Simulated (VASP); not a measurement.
# SnO in VASP: further runs

Runs on SnO. Level: PBE+D3(BJ). Tasks: single point.

All numbers are computed with VASP 6.6.1; they aren't measurements. Logs are shortened: lines on timing, memory, paths and dates and some standing lists are left out, and cuts for length are marked.

## 1. The cell of the first run

The cell holds a slab with vacuum, 4 atoms: a = 4.802 Å, b = 4.802 Å, c = 30.000 Å, α = 90.00°, β = 90.00°, γ = 90.00°.

## 2. Single point, PBE+D3(BJ)

INCAR

```
ALGO = Normal
DIPOL = 0.5 0.5 0.500
EDIFF = 1E-6
ENCUT = 520
GGA = PE
GGA_COMPAT = F
IDIPOL = 3
ISIF = 2
ISMEAR = 0
IVDW = 12
LASPH = T
LCHARG = T
LDIPOL = T
LELF = T
LREAL = F
LVACPOTAV = T
LVHAR = T
LWAVE = F
NBANDS = 28
NELM = 120
NELMDL = -8
PREC = Accurate
SIGMA = 0.01
```

KPOINTS

```
k-points
0
Gamma
  8 8 1
```

POSCAR

```
SnO
1.0
    4.8020000000      0.0000000000      0.0000000000
    0.0000000000      4.8020000000      0.0000000000
    0.0000000000      0.0000000000     30.0000000000
Sn O
2 2
Direct
    0.0000000000      0.0000000000      0.5000000000
    0.5000000000      0.5000000000      0.5000000000
    0.0000000000      0.5000000000      0.5116000000
    0.5000000000      0.0000000000      0.4884000000
```

Potentials or basis: VASP PAW PBE potentials, release 64 (Sn_d, O).

Started as:

```sh
cat potpaw_PBE.64/Sn_d/POTCAR potpaw_PBE.64/O/POTCAR > POTCAR
mpirun -np 1 vasp_std > vasp.out
```

OUTCAR:

```text
EDIFF = 1E-6
   ENCUT = 520
   GGA = PE
   ISIF = 2
   ISMEAR = 0
   IVDW = 12
   LASPH = T
   LREAL = F
   NELM = 120
   NELMDL = -8
   PREC = Accurate
 IVDW          = 12

 ion  position               nearest neighbor table
   1  0.000  0.000  0.500-   3 2.43   4 2.43   3 2.43   4 2.43   2 3.40   2 3.40   2 3.40   2 3.40

   2  0.500  0.500  0.500-   3 2.43   4 2.43   4 2.43   3 2.43   1 3.40   1 3.40   1 3.40   1 3.40

   3  0.000  0.500  0.512-   1 2.43   2 2.43   1 2.43   2 2.43
   4  0.500  0.000  0.488-   1 2.43   2 2.43   2 2.43   1 2.43

  LATTYP: Found a simple tetragonal cell.
 ALAT       =     4.8020000000
 C/A-ratio  =     6.2473969180

  Lattice vectors:

 A1 = (   4.8020000000,   0.0000000000,   0.0000000000)
 A2 = (   0.0000000000,   4.8020000000,   0.0000000000)
 A3 = (   0.0000000000,   0.0000000000,  30.0000000000)

Analysis of symmetry for initial positions (statically):
=====================================================================
 Subroutine PRICEL returns:
 Original cell was already a primitive cell.

 Routine SETGRP: Setting up the symmetry group for a
 simple tetragonal supercell.

 Subroutine GETGRP returns: Found 16 space group operations
 (whereof  8 operations were pure point group operations)
 out of a pool of 16 trial point group operations.

The static configuration has the point symmetry D_2d.
 The point group associated with its full space group is D_4h.

Analysis of symmetry for dynamics (positions and initial velocities):
=====================================================================
 Subroutine PRICEL returns:
 Original cell was already a primitive cell.

 Routine SETGRP: Setting up the symmetry group for a
 simple tetragonal supercell.

 Subroutine GETGRP returns: Found 16 space group operations
 (whereof  8 operations were pure point group operations)
 out of a pool of 16 trial point group operations.

The dynamic configuration has the point symmetry D_2d.
 The point group associated with its full space group is D_4h.

 Subroutine INISYM returns: Found 16 space group operations
 (whereof  8 operations are pure point group operations),
 and found     1 'primitive' translations

----------------------------------------------------------------------------------------

                                     Primitive cell

  volume of cell :     691.7761

  direct lattice vectors                    reciprocal lattice vectors
     4.802000000  0.000000000  0.000000000     0.208246564  0.000000000  0.000000000
     0.000000000  4.802000000  0.000000000     0.000000000  0.208246564  0.000000000
     0.000000000  0.000000000 30.000000000     0.000000000  0.000000000  0.033333333

  length of vectors
     4.802000000  4.802000000 30.000000000     0.208246564  0.208246564  0.033333333

  position of ions in fractional coordinates (direct lattice)
     0.000000000  0.000000000  0.500000000
     0.500000000  0.500000000  0.500000000
     0.000000000  0.500000000  0.511600000
     0.500000000  0.000000000  0.488400000

  ion indices of the primitive-cell ions
   primitive index   ion index
                 1           1
                 2           2
                 3           3
                 4           4

----------------------------------------------------------------------------------------

 KPOINTS: k-points

Automatic generation of k-mesh.
 Grid dimensions read from file:
 generate k-points for:    8    8    1

 Generating k-lattice:

  Cartesian coordinates                     Fractional coordinates (reciprocal lattice)
     0.026030820  0.000000000  0.000000000     0.125000000  0.000000000  0.000000000
     0.000000000  0.026030820  0.000000000     0.000000000  0.125000000  0.000000000
     0.000000000  0.000000000  0.033333333     0.000000000  0.000000000  1.000000000

  Length of vectors
     0.026030820  0.026030820  0.033333333

  Shift w.r.t. Gamma in fractional coordinates (k-lattice)
     0.000000000  0.000000000  0.000000000

 Subroutine IBZKPT returns following result:
 ===========================================

 Found     15 irreducible k-points:

 Following reciprocal coordinates:
            Coordinates               Weight
  0.000000  0.000000  0.000000      1.000000
  0.125000  0.000000  0.000000      4.000000
  0.250000  0.000000  0.000000      4.000000
  0.375000  0.000000  0.000000      4.000000
  0.500000  0.000000  0.000000      2.000000
  0.125000  0.125000  0.000000      4.000000
  0.250000  0.125000  0.000000      8.000000
  0.375000  0.125000  0.000000      8.000000
  0.500000  0.125000  0.000000      4.000000
  0.250000  0.250000  0.000000      4.000000
  0.375000  0.250000  0.000000      8.000000
  0.500000  0.250000  0.000000      4.000000
  0.375000  0.375000  0.000000      4.000000
  0.500000  0.375000  0.000000      4.000000
  0.500000  0.500000  0.000000      1.000000
   k-points           NKPTS =     15   k-points in BZ     NKDIM =     15   number of bands    NBANDS=     28
   number of dos      NEDOS =    301   number of ions     NIONS =      4
   total plane-waves  NPLWV = 290304
   dimension x,y,z NGX =    36 NGY =   36 NGZ =  224
   dimension x,y,z NGXF=    72 NGYF=   72 NGZF=  448
   ions per type =               2   2
   NGX,Y,Z   is equivalent  to a cutoff of  12.46, 12.46, 12.41 a.u.
   NGXF,Y,Z  is equivalent  to a cutoff of  24.93, 24.93, 24.83 a.u.
 SYSTEM =  unknown system
   PREC   = accura    normal or accurate (medium, high low for compatibility)
   ISTART =      0    job   : 0-new  1-cont  2-samecut
   ICHARG =      2    charge: 1-file 2-atom 10-const
   ISPIN  =      1    spin polarized calculation?
   LNONCOLLINEAR =      F non collinear calculations
   LSORBIT =      F    spin-orbit coupling
   LASPH  =      T    aspherical Exc in radial PAW
   ENCUT  =  520.0 eV  38.22 Ry    6.18 a.u.   8.93  8.93 55.78*2*pi/ulx,y,z
   NELM   =    120;   NELMIN=  2; NELMDL= -8     # of ELM steps
   EDIFF  = 0.1E-05   stopping-criterion for ELM
   LREAL  =      F    real-space projection
   EDIFFG = 0.1E-04   stopping-criterion for IOM
   NSW    =      0    number of steps for IOM
   IBRION =     -1    ionic relax: 0-MD 1-quasi-New 2-CG
   NFREE  =      0    steps in history (QN), initial steepest desc. (CG)
   ISIF   =      2    stress and relaxation
   ISYM   =      2    0-nonsym 1-usesym 2-fastsym
   POTIM  = 0.5000    time-step for ionic-motion
   TEBEG  =    0.0;   TEEND  =   0.0 temperature during run
   PSTRESS=    0.0 pullay stress
   NELECT =      40.0000    total number of electrons
   NUPDOWN=      -1.0000    fix difference up-down
   EMIN   =  10.00;   EMAX   =-10.00  energy-range for DOS
   EFERMI =   0.00;   METHOD = LEGACY
   ISMEAR =     0;   SIGMA  =   0.01  broadening in eV -4-tet -1-fermi 0-gaus
   EFERMI_NEDOS =   21; number of points for ismear=-14 and -15
   IALGO  =     38    algorithm
   IMIX   =      4    mixing-type and parameters
     AMIX     =   0.40;   BMIX     =  1.00
     AMIX_MAG =   1.60;   BMIX_MAG =  1.00
  volume/ion in A,a.u.               =     172.94      1167.08
  Fermi-wavevector in a.u.,A,eV,Ry     =   0.633052  1.196296  5.452607  0.400755
  Thomas-Fermi vector in A             =   1.696578
   LORBIT       =      0    0 simple, 1 ext, 2 COOP (PROOUT), +10 PAW based schemes
   GGA     = PE    functional components
   LHFCALC =     F    Hartree Fock is set to
   AEXX    =    0.0000 exact exchange contribution
   IVDW    =    12    specifies the selected vdW correction
   LEPSILON=     F    determine dielectric tensor
   LRPA    =     F    only Hartree local field effects (RPA)
 non-spin polarized calculation
 Gauss-broadening in eV      SIGMA  =   0.01
  energy-cutoff  :      520.00
  volume of cell :      691.78
 maximum number of plane-waves:     18722
 NGX is ok and might be reduce to    36
   NGX = 17   NGY = 17   NGZ =111

 number of electron      40.0000024 magnetization

 dipolmoment           0.000000      0.000000     -0.000000 electrons x Angstroem

 Free energy of the ion-electron system (eV)
  ---------------------------------------------------
  ext. energy  EPLUGINS =         0.00000000
  ---------------------------------------------------
  free energy    TOTEN  =       -19.93154814 eV

  energy without entropy =      -19.93154814  energy(sigma->0) =      -19.93154814

 E-fermi :  -2.0485     XC(G=0):  -1.5002

 val. band max:       -2.1098609513   @ k =   0.5000   0.5000   0.0000
 cond. band min:      -1.9299572867   @ k =   0.3750   0.3750   0.0000
 fundamental gap:      0.1799036646
 Fermi energy:        -2.0484674721

 k-point     1 :       0.0000    0.0000    0.0000
  band No.  band energies     occupation
      1     -24.3897      2.00000
      2     -24.3435      2.00000
      3     -24.2533      2.00000
      4     -24.2533      2.00000
      5     -24.2473      2.00000
      6     -24.2226      2.00000
[... 20 lines left out ...]
     27       1.7371      0.00000
     28       2.2299      0.00000

 k-point     2 :       0.1250    0.0000    0.0000
  band No.  band energies     occupation
      1     -24.3823      2.00000
      2     -24.3283      2.00000
      3     -24.2524      2.00000
      4     -24.2519      2.00000
      5     -24.2502      2.00000
      6     -24.2172      2.00000
[... 20 lines left out ...]
     27       1.8359      0.00000
     28       1.9541      0.00000

 k-point     3 :       0.2500    0.0000    0.0000
  band No.  band energies     occupation
      1     -24.3623      2.00000
      2     -24.2921      2.00000
      3     -24.2553      2.00000
      4     -24.2496      2.00000
      5     -24.2478      2.00000
      6     -24.2212      2.00000
[... 337 lines left out ...]
      3     -24.2643      2.00000
      4     -24.2643      2.00000
      5     -24.2131      2.00000
      6     -24.2131      2.00000
[... 20 lines left out ...]
     27       3.1139      0.00000
     28       3.1139      0.00000

 k-point    15 :       0.5000    0.5000    0.0000
  band No.  band energies     occupation
      1     -24.3072      2.00000
      2     -24.3072      2.00000
      3     -24.2667      2.00000
      4     -24.2667      2.00000
      5     -24.2112      2.00000
      6     -24.2112      2.00000
[... 20 lines left out ...]
     27       3.3548      0.00000
     28       3.3548      0.00000

------------------------ aborting loop because EDIFF is reached ----------------------------------------

 vacuum level on the upper side and lower side of the slab       (xc-potential included)        -0.142        -0.142

 Edisp (eV)   -0.36960

 E8    (eV) :    -0.1690

  FORCE on cell =-STRESS in cart. coord.  units (eV):
  Direction    XX          YY          ZZ          XY          YZ          ZX
  --------------------------------------------------------------------------------------
  -------------------------------------------------------------------------------------
  Total      -2.16971    -2.16971    -0.13403     0.00000    -0.00000    -0.00000
  in kB      -5.02511    -5.02511    -0.31041     0.00000    -0.00000    -0.00000
  external pressure =       -3.45 kB  Pullay stress =        0.00 kB

 VOLUME and BASIS-vectors are now :
 -----------------------------------------------------------------------------
  energy-cutoff  :      520.00
  volume of cell :      691.78
      direct lattice vectors                 reciprocal lattice vectors
     4.802000000  0.000000000  0.000000000     0.208246564  0.000000000  0.000000000
     0.000000000  4.802000000  0.000000000     0.000000000  0.208246564  0.000000000
     0.000000000  0.000000000 30.000000000     0.000000000  0.000000000  0.033333333

 POSITION                                       TOTAL-FORCE (eV/Angst)
 -----------------------------------------------------------------------------------
      0.00000      0.00000     15.00000        -0.000000      0.000000      0.000000
      2.40100      2.40100     15.00000        -0.000000      0.000000      0.000000
      0.00000      2.40100     15.34800         0.000000      0.000000     -0.099431
      2.40100      0.00000     14.65200        -0.000000      0.000000      0.099431
 -----------------------------------------------------------------------------------
    total drift:                                0.000000      0.000000      0.000000

  FREE ENERGIE OF THE ION-ELECTRON SYSTEM (eV)
  ---------------------------------------------------
  free  energy   TOTEN  =       -20.3011486153 eV

  energy  without entropy=      -20.3011486153  energy(sigma->0) =      -20.30114862

 vacuum level on the upper side and lower side of the slab         1.080         1.080
```

Wall time 14 min (1 thread of Oxide Virtual Turin-like, shared host); peak memory 0.67 GiB.

Results:

| Property | Result |
| --- | --- |
| Free energy | -20.3011 eV |
| Largest force | 0.099 eV/Å |
| Band gap on the k mesh | 0.18 eV (least direct gap 0.41 eV) |
| Dispersion energy per atom | -0.092 eV |
| Ionisation potential of the upper face | 3.19 eV |

Forces on the atoms (eV/Å):
```
Sn   0.000  0.000  0.000
Sn   0.000  0.000  0.000
O    0.000  0.000 -0.099
O    0.000  0.000  0.099
```

Caveat: semilocal functionals underestimate gaps, and a narrow one can read as zero; spin-orbit coupling is left out, which moves the levels of the heavy elements.

## 3. Single point, PBE+D3(BJ)

INCAR

```
SYSTEM = SnO
ALGO = Normal
DIPOL = 0.5 0.5 0.500
EDIFF = 1E-6
ENCUT = 520
GGA = PE
GGA_COMPAT = .FALSE.
IDIPOL = 3
ISIF = 2
ISMEAR = 0
IVDW = 12
LASPH = .TRUE.
LCHARG = .FALSE.
LDIPOL = .TRUE.
LREAL = .FALSE.
LWAVE = .FALSE.
NBANDS = 28
NELM = 120
NELMDL = -8
PREC = Accurate
SIGMA = 0.01
```

KPOINTS

```
k-points
0
G
  8 8 1
  0 0 0
```

POSCAR, as its differences from that of step 2:

```diff
@@ -10,3 +10,3 @@
     0.5000000000      0.5000000000      0.5000000000
-    0.0000000000      0.5000000000      0.5116000000
-    0.5000000000      0.0000000000      0.4884000000
+    0.0000000000      0.5000000000      0.5121166667
+    0.5000000000      0.0000000000      0.4878833333
```

Potentials or basis: VASP PAW PBE potentials, release 64 (Sn_d, O).

Started as:

```sh
cat potpaw_PBE.64/Sn_d/POTCAR potpaw_PBE.64/O/POTCAR > POTCAR
mpirun -np 1 vasp_std > vasp.out
```

It took 17 min on 1 thread of Oxide Virtual Turin-like, shared host; peak memory 0.68 GiB.

It converged, with:

- Free energy: -20.2977 eV
- Largest force: 0.122 eV/Å
- Band gap on the k mesh: 0.19 eV (least direct gap 0.45 eV)
- Dispersion energy per atom: -0.092 eV

Forces on the atoms (eV/Å):
```
Sn   0.000  0.000  0.000
Sn   0.000  0.000  0.000
O    0.000  0.000 -0.122
O    0.000  0.000  0.122
```

Levels at points of the mesh, in eV from the valence-band top:
```tsv
k point	band 16	band 17	band 18	band 19	band 20	band 21	band 22	band 23	band 24	band 25
(0.00, 0.00, 0.00)	-4.92	-4.10	-3.89	-3.89	-2.71	0.57	1.82	2.60	3.19	3.26
(0.50, 0.00, 0.00)	-4.85	-3.30	-3.30	-1.42	-1.42	0.78	0.78	2.84	2.84	4.37
(0.50, 0.50, 0.00)	-3.27	-3.22	-3.22	0.00	0.00	0.45	0.45	0.50	0.50	5.26
```

Caveat: semilocal functionals underestimate gaps, and a narrow one can read as zero; spin-orbit coupling is left out, which moves the levels of the heavy elements.

## 4. Single point, PBE+D3(BJ)

INCAR

```
PREC = Accurate
ENCUT = 520
EDIFF = 1E-6
ISMEAR = 0
SIGMA = 0.01
LREAL = False
LASPH = True
NELM = 120
ALGO = Normal
ISIF = 2
LWAVE = False
LCHARG = False
LDIPOL = True
IDIPOL = 3
DIPOL = 0.5 0.5 0.500
GGA = PE
IVDW = 12
NBANDS = 28
GGA_COMPAT = False
NELMDL = -8
```

KPOINTS

```
Automatic mesh
0
Gamma
  8 8 1
```

POSCAR, as its differences from that of step 3:

```diff
@@ -10,3 +10,3 @@
     0.5000000000      0.5000000000      0.5000000000
-    0.0000000000      0.5000000000      0.5121166667
-    0.5000000000      0.0000000000      0.4878833333
+    0.0000000000      0.5000000000      0.5126500000
+    0.5000000000      0.0000000000      0.4873500000
```

Potentials or basis: VASP PAW PBE potentials, release 64 (Sn_d, O).

Started as:

```sh
cat potpaw_PBE.64/Sn_d/POTCAR potpaw_PBE.64/O/POTCAR > POTCAR
mpirun -np 1 vasp_std > vasp.out
```

OUTCAR:

```text
PREC = Accurate
   ENCUT = 520
   EDIFF = 1E-6
   ISMEAR = 0
   LREAL = False
   LASPH = True
   NELM = 120
   ISIF = 2
   GGA = PE
   IVDW = 12
   NELMDL = -8
 IVDW          = 12

 ion  position               nearest neighbor table
   1  0.000  0.000  0.500-   3 2.43   4 2.43   3 2.43   4 2.43   2 3.40   2 3.40   2 3.40   2 3.40

   2  0.500  0.500  0.500-   3 2.43   4 2.43   4 2.43   3 2.43   1 3.40   1 3.40   1 3.40   1 3.40

   3  0.000  0.500  0.513-   1 2.43   2 2.43   1 2.43   2 2.43
   4  0.500  0.000  0.487-   1 2.43   2 2.43   2 2.43   1 2.43

  LATTYP: Found a simple tetragonal cell.
 ALAT       =     4.8020000000
 C/A-ratio  =     6.2473969180

[... 662 lines left out ...]
  -------------------------------------------------------------------------------------
  Total      -2.39365    -2.39365    -0.17723     0.00000     0.00000     0.00000
  in kB      -5.54378    -5.54378    -0.41048     0.00000     0.00000     0.00000
  external pressure =       -3.83 kB  Pullay stress =        0.00 kB

 VOLUME and BASIS-vectors are now :
 -----------------------------------------------------------------------------
  energy-cutoff  :      520.00
  volume of cell :      691.78
      direct lattice vectors                 reciprocal lattice vectors
     4.802000000  0.000000000  0.000000000     0.208246564  0.000000000  0.000000000
     0.000000000  4.802000000  0.000000000     0.000000000  0.208246564  0.000000000
     0.000000000  0.000000000 30.000000000     0.000000000  0.000000000  0.033333333

 POSITION                                       TOTAL-FORCE (eV/Angst)
 -----------------------------------------------------------------------------------
      0.00000      0.00000     15.00000         0.000000      0.000000      0.000000
      2.40100      2.40100     15.00000        -0.000000      0.000000      0.000000
      0.00000      2.40100     15.37950         0.000000      0.000000     -0.147647
      2.40100      0.00000     14.62050        -0.000000      0.000000      0.147647
 -----------------------------------------------------------------------------------
    total drift:                                0.000000      0.000000      0.000000

  FREE ENERGIE OF THE ION-ELECTRON SYSTEM (eV)
  ---------------------------------------------------
  free  energy   TOTEN  =       -20.2933992421 eV

  energy  without entropy=      -20.2933992421  energy(sigma->0) =      -20.29339924

 vacuum level on the upper side and lower side of the slab         1.078         1.078
```

It took 14 min on 1 thread of Oxide Virtual Turin-like, shared host; peak memory 0.68 GiB.

What came out:

```
Free energy                : -20.2934 eV
Largest force              : 0.148 eV/Å
Band gap on the k mesh     : 0.20 eV (least direct gap 0.49 eV)
Dispersion energy per atom : -0.092 eV
```

Forces in eV/Å, atoms in the order of the input:
```
Sn   0.000  0.000  0.000
Sn   0.000  0.000  0.000
O    0.000  0.000 -0.148
O    0.000  0.000  0.148
```

Caveat: semilocal functionals underestimate gaps, and a narrow one can read as zero; spin-orbit coupling is left out, which moves the levels of the heavy elements.

## 5. Overview

```csv
cell,gap on the mesh (eV),largest force (eV/Å)
"as given, atomic positions A",0.18,0.10
"as given, atomic positions B",0.19,0.12
"as given, atomic positions C",0.20,0.15
```

Alike in all rows: task single point; level PBE+D3(BJ); potentials or basis VASP PAW PBE potentials, release 64 (Sn_d, O); no spin polarisation; k mesh 8 × 8 × 1; cutoff (eV) 520; smearing gaussian 0.01 eV.

Caveats: semilocal functionals underestimate gaps, and a narrow one can read as zero; spin-orbit coupling is left out, which moves the levels of the heavy elements.

Absolute energies hang on the potentials; compare differences alone.
